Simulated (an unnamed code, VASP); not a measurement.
## Two plane-wave programs on Mo3H

```
H Mo
1.0
     2.51560    0.00000    0.00000
     0.00000    2.65520    0.00000
     0.00000    0.00000    8.09495
H Mo
1 3
Direct
  0.00000 0.00000 0.00000
  0.00000 0.50000 0.18384
  0.00000 0.00000 0.50000
  0.00000 0.50000 0.81616
```

Change from the starting cell: species swapped into the Sn3Pb type (Pmmm, No. 47).

Alike in both runs: functional PBE; k mesh 8 × 7 × 2; occupations gaussian, width 0.2 eV; no spin polarisation.

The unnamed code relaxed the structure, and its values are those at the end. VASP's run is a single point on that final structure, the one shown.

|  | VASP | unnamed code |
| --- | --- | --- |
| version | VASP 6.6.1 | unnamed code |
| potentials or method | VASP PAW PBE potentials, release 64 (H, Mo_sv) | scalar-relativistic, plane waves, PAW |
| plane-wave cutoff (eV) | 520 | 420 |
| valence electrons in the cell | 43 | 43 |

The unnamed code gave:

* gap on the k mesh at the Fermi level (eV): none
* pressure (GPa): 0.0
* rms of the force components (eV/Å): 0.005

Question: What did VASP give for the same quantities?

Answer: gap on the k mesh at the Fermi level (eV): none; pressure (GPa): 0.4; rms of the force components (eV/Å): 0.005.

A gap of «none» marks a metal or a gap that the smearing closes.

The k mesh is coarse, so the values compare programs but aren't converged.

How long it took:

|  | unnamed code | VASP |
| --- | --- | --- |
| wall time | 25 s | not given |
| run on | 1 thread | 1 core |
| processor | Arm Neoverse V2 | Intel Xeon 6975P-C (Granite Rapids) |
| launch command | `dft run input.yaml --threads 1 --pin off --max-ram 2560MiB --backend cpu --events-out ev --progress --plain --runs-dir out` | `mpirun -np 1 vasp_std > vasp.out` |

Each time is that of a single run on a host shared with other jobs, which can slow it. The unnamed code's time covers its whole relaxation, of 8 steps. The unnamed code was a development build. These times show the scale of the cost.
